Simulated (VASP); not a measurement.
# AlNi3 (Pm-3m) in VASP: single point with PBE

Aim: the single point of AlNi3 with PBE.

Program: VASP 6.6.1. These are calculated values, not measurements. Logs are shortened: lines on timing, memory, paths and dates and some standing lists are left out, and cuts for length are marked.

## (1) The cell of the first run

Symmetry: Pm-3m, No. 221, cubic system. Conventional cell: a = 3.567 Å, b = 3.567 Å, c = 3.567 Å, α = 90.00°, β = 90.00°, γ = 90.00°. Al (site symmetry m-3m) has 12 Ni at 2.52 Å within 3.3 Å. Ni (site symmetry 4/mmm) has 4 Al at 2.52 Å and 8 Ni at 2.52 Å within 3.3 Å.

## (2) Single point, PBE, collinear spin, ferromagnetic start

The input, INCAR:

```
ALGO = Fast
EDIFF = 1E-6
ENCUT = 520
GGA = PE
ISIF = 2
ISMEAR = 0
ISPIN = 2
LASPH = T
LCHARG = F
LMAXMIX = 4
LORBIT = 11
LREAL = F
LWAVE = F
MAGMOM = 0 0.3 0.3 0.3
NBANDS = 28
NELM = 150
PREC = Accurate
SIGMA = 0.1
```

The input, KPOINTS:

```
k-points
0
Gamma
  12 12 12
```

The input, POSCAR:

```
AlNi3
1.0
    3.5666220643      0.0000000000      0.0000000000
    0.0000000000      3.5666220643      0.0000000000
    0.0000000000      0.0000000000      3.5666220643
Al Ni
1 3
Direct
    0.0000000000      0.0000000000      0.0000000000
    0.0000000000      0.5000000000      0.5000000000
    0.5000000000      0.0000000000      0.5000000000
    0.5000000000      0.5000000000      0.0000000000
```

Potentials or basis: VASP PAW PBE potentials, release 64 (Al, Ni).

Launch:

```console
$ cat potpaw_PBE.64/Al/POTCAR potpaw_PBE.64/Ni/POTCAR > POTCAR
$ mpirun -np 1 vasp_std > vasp.out
```

OUTCAR:

```text
EDIFF = 1E-6
   ENCUT = 520
   GGA = PE
   ISIF = 2
   ISMEAR = 0
   ISPIN = 2
   LASPH = T
   LORBIT = 11
   LREAL = F
   NELM = 150
   PREC = Accurate

 ion  position               nearest neighbor table
   1  0.000  0.000  0.000-   2 2.52   3 2.52   4 2.52   2 2.52   3 2.52   2 2.52   4 2.52   2 2.52
                             3 2.52   4 2.52   3 2.52   4 2.52
   2  0.000  0.500  0.500-   1 2.52   3 2.52   4 2.52   1 2.52   4 2.52   1 2.52   3 2.52   1 2.52
                             3 2.52   4 2.52   4 2.52   3 2.52
   3  0.500  0.000  0.500-   1 2.52   2 2.52   4 2.52   1 2.52   4 2.52   2 2.52   4 2.52   4 2.52
                             1 2.52   2 2.52   1 2.52   2 2.52
   4  0.500  0.500  0.000-   1 2.52   2 2.52   3 2.52   2 2.52   3 2.52   1 2.52   3 2.52   3 2.52
                             1 2.52   2 2.52   2 2.52   1 2.52

  LATTYP: Found a simple cubic cell.
 ALAT       =     3.5666220643

  Lattice vectors:

 A1 = (   3.5666220643,   0.0000000000,   0.0000000000)
 A2 = (   0.0000000000,   3.5666220643,   0.0000000000)
 A3 = (   0.0000000000,   0.0000000000,   3.5666220643)

Analysis of symmetry for initial positions (statically):
=====================================================================
 Subroutine PRICEL returns:
 Original cell was already a primitive cell.

 Routine SETGRP: Setting up the symmetry group for a
 simple cubic supercell.

 Subroutine GETGRP returns: Found 48 space group operations
 (whereof 48 operations were pure point group operations)
 out of a pool of 48 trial point group operations.

The static configuration has the point symmetry O_h .

Analysis of symmetry for dynamics (positions and initial velocities):
=====================================================================
 Subroutine PRICEL returns:
 Original cell was already a primitive cell.

 Routine SETGRP: Setting up the symmetry group for a
 simple cubic supercell.

 Subroutine GETGRP returns: Found 48 space group operations
 (whereof 48 operations were pure point group operations)
 out of a pool of 48 trial point group operations.

The dynamic configuration has the point symmetry O_h .

Analysis of structural, dynamic, and magnetic symmetry:
=====================================================================
 Subroutine PRICEL returns:
 Original cell was already a primitive cell.

 Routine SETGRP: Setting up the symmetry group for a
 simple cubic supercell.

 Subroutine GETGRP returns: Found 48 space group operations
 (whereof 48 operations were pure point group operations)
 out of a pool of 48 trial point group operations.

The overall configuration has the point symmetry O_h .

 Subroutine INISYM returns: Found 48 space group operations
 (whereof 48 operations are pure point group operations),
 and found     1 'primitive' translations

----------------------------------------------------------------------------------------

                                     Primitive cell

  volume of cell :      45.3703

  direct lattice vectors                    reciprocal lattice vectors
     3.566622064  0.000000000  0.000000000     0.280377338  0.000000000  0.000000000
     0.000000000  3.566622064  0.000000000     0.000000000  0.280377338  0.000000000
     0.000000000  0.000000000  3.566622064     0.000000000  0.000000000  0.280377338

  length of vectors
     3.566622064  3.566622064  3.566622064     0.280377338  0.280377338  0.280377338

  position of ions in fractional coordinates (direct lattice)
     0.000000000  0.000000000  0.000000000
     0.000000000  0.500000000  0.500000000
     0.500000000  0.000000000  0.500000000
     0.500000000  0.500000000  0.000000000

  ion indices of the primitive-cell ions
   primitive index   ion index
                 1           1
                 2           2
                 3           3
                 4           4

----------------------------------------------------------------------------------------

 KPOINTS: k-points

Automatic generation of k-mesh.
 Grid dimensions read from file:
 generate k-points for:   12   12   12

 Generating k-lattice:

  Cartesian coordinates                     Fractional coordinates (reciprocal lattice)
     0.023364778  0.000000000  0.000000000     0.083333333  0.000000000  0.000000000
     0.000000000  0.023364778  0.000000000     0.000000000  0.083333333  0.000000000
     0.000000000  0.000000000  0.023364778     0.000000000  0.000000000  0.083333333

  Length of vectors
     0.023364778  0.023364778  0.023364778

  Shift w.r.t. Gamma in fractional coordinates (k-lattice)
     0.000000000  0.000000000  0.000000000

 Subroutine IBZKPT returns following result:
 ===========================================

 Found     84 irreducible k-points:

 Following reciprocal coordinates:
            Coordinates               Weight
  0.000000  0.000000  0.000000      1.000000
  0.083333  0.000000  0.000000      6.000000
  0.166667  0.000000  0.000000      6.000000
  0.250000  0.000000  0.000000      6.000000
  0.333333  0.000000  0.000000      6.000000
  0.416667  0.000000  0.000000      6.000000
[... 16 lines left out ...]
  0.333333  0.333333  0.000000     12.000000
  0.416667  0.333333  0.000000     24.000000
 [... further k-points ...]
   k-points           NKPTS =     84   k-points in BZ     NKDIM =     84   number of bands    NBANDS=     28
   number of dos      NEDOS =    301   number of ions     NIONS =      4
   total plane-waves  NPLWV =  21952
   dimension x,y,z NGX =    28 NGY =   28 NGZ =   28
   dimension x,y,z NGXF=    56 NGYF=   56 NGZF=   56
   ions per type =               1   3
   NGX,Y,Z   is equivalent  to a cutoff of  13.05, 13.05, 13.05 a.u.
   NGXF,Y,Z  is equivalent  to a cutoff of  26.10, 26.10, 26.10 a.u.
 SYSTEM =  unknown system
   PREC   = accura    normal or accurate (medium, high low for compatibility)
   ISTART =      0    job   : 0-new  1-cont  2-samecut
   ICHARG =      2    charge: 1-file 2-atom 10-const
   ISPIN  =      2    spin polarized calculation?
   LNONCOLLINEAR =      F non collinear calculations
   LSORBIT =      F    spin-orbit coupling
   LASPH  =      T    aspherical Exc in radial PAW
   ENCUT  =  520.0 eV  38.22 Ry    6.18 a.u.   6.63  6.63  6.63*2*pi/ulx,y,z
   NELM   =    150;   NELMIN=  2; NELMDL= -5     # of ELM steps
   EDIFF  = 0.1E-05   stopping-criterion for ELM
   LREAL  =      F    real-space projection
   EDIFFG = 0.1E-04   stopping-criterion for IOM
   NSW    =      0    number of steps for IOM
   IBRION =     -1    ionic relax: 0-MD 1-quasi-New 2-CG
   NFREE  =      0    steps in history (QN), initial steepest desc. (CG)
   ISIF   =      2    stress and relaxation
   ISYM   =      2    0-nonsym 1-usesym 2-fastsym
   POTIM  = 0.5000    time-step for ionic-motion
   TEBEG  =    0.0;   TEEND  =   0.0 temperature during run
   PSTRESS=    0.0 pullay stress
   NELECT =      33.0000    total number of electrons
   NUPDOWN=      -1.0000    fix difference up-down
   EMIN   =  10.00;   EMAX   =-10.00  energy-range for DOS
   EFERMI =   0.00;   METHOD = LEGACY
   ISMEAR =     0;   SIGMA  =   0.10  broadening in eV -4-tet -1-fermi 0-gaus
   EFERMI_NEDOS =   21; number of points for ismear=-14 and -15
   IALGO  =     68    algorithm
   IMIX   =      4    mixing-type and parameters
     AMIX     =   0.40;   BMIX     =  1.00
     AMIX_MAG =   1.60;   BMIX_MAG =  1.00
  volume/ion in A,a.u.               =      11.34        76.54
  Fermi-wavevector in a.u.,A,eV,Ry     =   1.472275  2.782197 29.491918  2.167595
  Thomas-Fermi vector in A             =   2.587310
   LORBIT       =     11    0 simple, 1 ext, 2 COOP (PROOUT), +10 PAW based schemes
   GGA     = PE    functional components
   LHFCALC =     F    Hartree Fock is set to
   AEXX    =    0.0000 exact exchange contribution
   IVDW    =     0    specifies the selected vdW correction
   LEPSILON=     F    determine dielectric tensor
   LRPA    =     F    only Hartree local field effects (RPA)
 spin polarized calculation
 RMM-DIIS sequential band-by-band and
 Gauss-broadening in eV      SIGMA  =   0.10
  energy-cutoff  :      520.00
  volume of cell :       45.37
 maximum number of plane-waves:      1240
 NGX is ok and might be reduce to    28
   NGX = 13   NGY = 13   NGZ = 13

 number of electron      33.0000020 magnetization       0.7099500

 Free energy of the ion-electron system (eV)
  ---------------------------------------------------
  ext. energy  EPLUGINS =         0.00000000
  ---------------------------------------------------
  free energy    TOTEN  =       -21.90557327 eV

  energy without entropy =      -21.88909942  energy(sigma->0) =      -21.89733634

 E-fermi :   9.4327     XC(G=0): -12.6555

 val. band max:        9.4322984795   @ k =   0.5000   0.4167   0.4167
 cond. band min:       9.4335172837   @ k =   0.3333   0.3333   0.1667
 fundamental gap:      0.0012188042
 Fermi energy:         9.4326861758

 spin component 1

 k-point     1 :       0.0000    0.0000    0.0000
  band No.  band energies     occupation
      1      -0.4850      1.00000
      2       5.1660      1.00000
      3       5.8236      1.00000
      4       5.8236      1.00000
      5       6.1665      1.00000
      6       6.1665      1.00000
[... 20 lines left out ...]
     27      23.3215      0.00000
[... 691 lines left out ...]
      6       6.7518      1.00000
[... 20 lines left out ...]
     27      22.7950      0.00000
     28      23.0970      0.00000

 [... further k-points ...]

 spin component 2

 k-point     1 :       0.0000    0.0000    0.0000
  band No.  band energies     occupation
      1      -0.5161      1.00000
      2       5.2429      1.00000
      3       5.9754      1.00000
      4       5.9754      1.00000
      5       6.4545      1.00000
      6       6.4546      1.00000
[... 20 lines left out ...]
     27      23.3190      0.00000
[... 691 lines left out ...]
      6       7.0279      1.00000
[... 20 lines left out ...]
     27      22.7773      0.00000
     28      23.1067      0.00000

 [... further k-points ...]
[... 5 lines left out ...]
  --------------------------------------------------------------------------------------
  -------------------------------------------------------------------------------------
  Total        0.0095181      0.0095181      0.0095181     -0.0000000     -0.0000000      0.0000000
  in kB        0.3361151      0.3361151      0.3361151     -0.0000000     -0.0000000      0.0000000
  external PRESSURE =       0.3361151 kB  Pullay stress =       0.0000000 kB

 VOLUME and BASIS-vectors are now :
 -----------------------------------------------------------------------------
  energy-cutoff  :      520.00
  volume of cell :       45.37
      direct lattice vectors                 reciprocal lattice vectors
     3.566622064  0.000000000  0.000000000     0.280377338  0.000000000  0.000000000
     0.000000000  3.566622064  0.000000000     0.000000000  0.280377338  0.000000000
     0.000000000  0.000000000  3.566622064     0.000000000  0.000000000  0.280377338

 POSITION                                       TOTAL-FORCE (eV/Angst)
 -----------------------------------------------------------------------------------
      0.00000      0.00000      0.00000         0.000000      0.000000      0.000000
      0.00000      1.78331      1.78331         0.000000      0.000000      0.000000
      1.78331      0.00000      1.78331         0.000000      0.000000      0.000000
      1.78331      1.78331      0.00000         0.000000      0.000000      0.000000
 -----------------------------------------------------------------------------------
    total drift:                                0.000000      0.000000      0.000000

  FREE ENERGIE OF THE ION-ELECTRON SYSTEM (eV)
  ---------------------------------------------------
  free  energy   TOTEN  =       -21.9055732655 eV

  energy  without entropy=      -21.8890994163  energy(sigma->0) =      -21.89733634

 total charge

# of ion       s       p       d       tot
------------------------------------------
    1        0.408   0.390   0.000   0.798
    2        0.491   0.512   8.377   9.380
    3        0.491   0.512   8.377   9.380
    4        0.491   0.512   8.377   9.380
--------------------------------------------------
tot          1.880   1.926  25.132  28.938

 magnetization (x)

# of ion       s       p       d       tot
------------------------------------------
    1       -0.001  -0.008   0.000  -0.009
    2       -0.003  -0.010   0.268   0.254
    3       -0.003  -0.010   0.268   0.254
    4       -0.003  -0.010   0.268   0.254
--------------------------------------------------
tot         -0.010  -0.038   0.803   0.755
```

It took 6.1 min on 1 thread of AMD EPYC 7R43 (Zen 3), shared host; peak memory 0.23 GiB.

What came out:

| Item | Value |
| --- | --- |
| Free energy | -21.9056 eV |
| Pressure | 0.0 GPa |
| Net moment | 0.71 μB per cell |
| Site moments | Al -0.01; Ni +0.25 μB |
| Valence electrons inside the program's atomic spheres | Al 0.80; Ni 9.38 |
